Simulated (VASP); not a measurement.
# As (R-3m) in VASP: further runs, part 3 of 3

VASP 6.6.1. Earlier steps stand in the parts before.

### 7 Elastic constants, LDA

INCAR reads:

```
  ALGO = Normal
  EDIFF = 1E-8
  ENCUT = 600
  GGA = CA
  IBRION = 6
  ISIF = 3
  ISMEAR = -1
  LASPH = True
  LCHARG = False
  LREAL = False
  LWAVE = False
  NELM = 60
  NFREE = 2
  NSW = 1
  POTIM = 0.015
  PREC = Accurate
  SIGMA = 0.05
```

KPOINTS reads:

```
k-points
0
Gamma
  7 7 7
```

POSCAR reads:

```
As
1.0
    1.8807968987      1.0858785957      3.5140619945
   -1.8807968987      1.0858785957      3.5140619945
    0.0000000000     -2.1717571915      3.5140619945
As
2
Direct
    0.2260000000      0.2260000000      0.2260000000
    0.7740000000      0.7740000000      0.7740000000
```

Potentials or basis: VASP PAW LDA potentials, release 64 (As).

Command:

```
$ cat potpaw_LDA.64/As/POTCAR > POTCAR
$ mpirun -np 1 vasp_std > vasp.out
```

OUTCAR:

```text
EDIFF = 1E-8
   ENCUT = 600
   GGA = CA
   IBRION = 6
   ISIF = 3
   ISMEAR = -1
   LASPH = True
   LREAL = False
   NELM = 60
   NFREE = 2
   NSW = 1
   POTIM = 0.015
   PREC = Accurate

 ion  position               nearest neighbor table
   1  0.226  0.226  0.226-   2 2.51   2 2.51   2 2.51
   2  0.774  0.774  0.774-   1 2.51   1 2.51   1 2.51

  LATTYP: Found a trigonal (rhomboedric) cell.
 ALAT       =     4.1310000000
 COS(alpha) =     0.5854247172

  Lattice vectors:

 A1 = (   1.8807968987,   1.0858785957,   3.5140619945)
 A2 = (  -1.8807968987,   1.0858785957,   3.5140619945)
 A3 = (   0.0000000000,  -2.1717571915,   3.5140619945)

Analysis of symmetry for initial positions (statically):
=====================================================================
 Subroutine PRICEL returns:
 Original cell was already a primitive cell.

 Routine SETGRP: Setting up the symmetry group for a
 trigonal (rhombohedral) supercell.

 Subroutine GETGRP returns: Found 12 space group operations
 (whereof 12 operations were pure point group operations)
 out of a pool of 12 trial point group operations.

The static configuration has the point symmetry D_3d.

Analysis of symmetry for dynamics (positions and initial velocities):
=====================================================================
 Subroutine PRICEL returns:
 Original cell was already a primitive cell.

 Routine SETGRP: Setting up the symmetry group for a
[... 652 lines left out ...]
  external PRESSURE =      -6.6216632 kB  Pullay stress =       0.0000000 kB
[... 17 lines left out ...]
  FREE ENERGIE OF THE ION-ELECTRON SYSTEM (eV)
  ---------------------------------------------------
  free  energy   TOTEN  =       -10.7767994254 eV

  energy  without entropy=      -10.7743170982  energy(sigma->0) =      -10.77555826

 INTERNAL STRAIN TENSORS FROM STRAINED CELLS
 ============================================

 INTERNAL STRAIN TENSOR FOR ION    1 for displacements in x,y,z  (eV/Angst):
          X           Y           Z          XY          YZ          ZX
  --------------------------------------------------------------------------------
  x     0.00000     0.00000     0.00000     2.73653     0.00000    -7.06228
  y     2.66700    -2.81836     0.00000    -0.00001    -7.35271     0.00041
  z    -5.42432    -5.46507    -9.50296     0.00080     0.00893    -0.00006

 INTERNAL STRAIN TENSORS FROM DISPLACED ATOMS
 ============================================

 INTERNAL STRAIN TENSOR FOR ION    1 for displacements in x,y,z  (eV/Angst):
          X           Y           Z          XY          YZ          ZX
  --------------------------------------------------------------------------------
  x    -0.00000     0.00000    -0.00000     2.79633     0.00000    -7.04784
  y     2.79633    -2.79633     0.00000     0.00000    -7.04784     0.00000
  z    -5.43135    -5.43135    -9.20891     0.00000     0.00000     0.00000

 INTERNAL STRAIN TENSOR FOR ION    2 for displacements in x,y,z  (eV/Angst):
          X           Y           Z          XY          YZ          ZX
  --------------------------------------------------------------------------------
  x     0.00000    -0.00000     0.00000    -2.79633    -0.00000     7.04784
  y    -2.79633     2.79633    -0.00000    -0.00000     7.04784    -0.00000
  z     5.43135     5.43135     9.20891     0.00000    -0.00000     0.00000

 Eigenvectors and eigenvalues of the dynamical matrix
 ----------------------------------------------------

   1 f  =    7.662439 THz    48.144524 2PiTHz  255.591450 cm-1    31.689287 meV
             X         Y         Z           dx          dy          dz
      0.000000 -0.000000  2.382534     0.000000   -0.000000    0.707107
      0.000000 -0.000000  8.159652    -0.000000    0.000000   -0.707107
[... 21 lines left out ...]
   6 f  =    0.000000 THz     0.000000 2PiTHz    0.000001 cm-1     0.000000 meV
             X         Y         Z           dx          dy          dz
      0.000000 -0.000000  2.382534     0.663891    0.241693    0.028853
      0.000000 -0.000000  8.159652     0.663891    0.241693    0.028853

--------------------------------------------------------------------------------------------------------

 ELASTIC MODULI CONTR FROM IONIC RELAXATION (kBar)
 Direction    XX          YY          ZZ          XY          YZ          ZX
 --------------------------------------------------------------------------------
 XX        -178.6164    -65.3107   -206.7904     -0.0000    142.7874      0.0000
 YY         -65.3107   -178.6164   -206.7904      0.0000   -142.7874     -0.0000
 ZZ        -206.7904   -206.7904   -350.6153     -0.0000      0.0000      0.0000
 XY          -0.0000      0.0000     -0.0000    -56.6528      0.0000    142.7874
 YZ         142.7874   -142.7874      0.0000      0.0000   -359.8806     -0.0000
 ZX           0.0000     -0.0000      0.0000    142.7874     -0.0000   -359.8806
 --------------------------------------------------------------------------------

 TOTAL ELASTIC MODULI (kBar)
 Direction    XX          YY          ZZ          XY          YZ          ZX
 --------------------------------------------------------------------------------
 XX        1260.6853    586.0377    356.6751     -0.0000   -173.8310      0.0000
 YY         586.0377   1260.6853    356.6751      0.0000    173.8310     -0.0000
 ZZ         356.6751    356.6751    315.8127     -0.0000     -0.0000      0.0000
 XY          -0.0000      0.0000     -0.0000    337.3238      0.0000   -173.8310
 YZ        -173.8310    173.8310     -0.0000      0.0000    329.1351     -0.0000
 ZX           0.0000     -0.0000      0.0000   -173.8310     -0.0000    329.1351
 --------------------------------------------------------------------------------
```

OSZICAR:

```text
N       E                     dE             d eps       ncg     rms          rms(c)
DAV:   1     0.331302945604E+02    0.33130E+02   -0.47232E+03   792   0.104E+03
DAV:   2    -0.926226393374E+01   -0.42393E+02   -0.41407E+02  1203   0.128E+02
DAV:   3    -0.108197642813E+02   -0.15575E+01   -0.15489E+01   949   0.294E+01
DAV:   4    -0.108310464441E+02   -0.11282E-01   -0.11252E-01   949   0.242E+00
[... 162 lines left out ...]
DAV:   3    -0.107768074218E+02    0.46180E-04   -0.12836E-04   917   0.802E-02    0.229E-02
DAV:   4    -0.107767996570E+02    0.77648E-05   -0.20951E-05   979   0.293E-02    0.698E-03
DAV:   5    -0.107767994443E+02    0.21267E-06   -0.11271E-06   838   0.853E-03    0.142E-03
DAV:   6    -0.107767994310E+02    0.13359E-07   -0.60914E-08   894   0.175E-03    0.673E-04
DAV:   7    -0.107767994254E+02    0.55387E-08   -0.16127E-08   422   0.784E-04
  17 F= -.10776799E+02 E0= -.10775558E+02  d E =-.248233E-02
```

Run time: 14 min. Hardware: 1 thread of Intel Xeon 8259CL, shared host; peak memory 0.3 GiB.

What came out:

```yaml
Voigt_bulk_modulus: 59 GPa
Highest_phonon_frequency_at_Γ: 256 cm⁻¹
```

Phonon frequencies in cm⁻¹ (negative: imaginary):
```
              q point        frequencies
(0.000, 0.000, 0.000)  0 0 0 193 193 256
```

Elastic tensor in Voigt notation (GPa, in the Cartesian axes of the cell as first typed):
```
125  58  34 -17   0   0
 58 125  34  17   0   0
 34  34  30   0   0   0
-17  17   0  33   0   0
  0   0   0   0  33 -17
  0   0   0   0 -17  34
```

Clamped-ion elastic tensor (GPa):
```
143  64  55 -32   0   0
 64 143  55  32   0   0
 55  55  65   0   0   0
-32  32   0  69   0   0
  0   0   0   0  69 -32
  0   0   0   0 -32  39
```

Note on the elastic constants: the pressures along x, y and z are −0.73, −0.73 and −1.7 GPa, from the first "in kB" line of OUTCAR. VASP's IBRION = 6 tables leave the pressure out of the nine constants of the upper-left block (C11, C12, …, C33). This is a convention, and it matters only for a stressed cell: the moduli and the test of stability need the slopes of stress against strain, which include it. So each of those nine had the mean of the pressures along its two axes added, and the others, such as C44, are unchanged. For a stress that isn't hydrostatic this is approximate, and the constants may still be off by about 0.92 GPa. That makes C11 125 GPa in place of 126, and the Voigt bulk modulus 59 GPa in place of 60. The table in the OUTCAR excerpt is as VASP printed it.

Caveat: the cell is under stress, which shifts elastic constants.
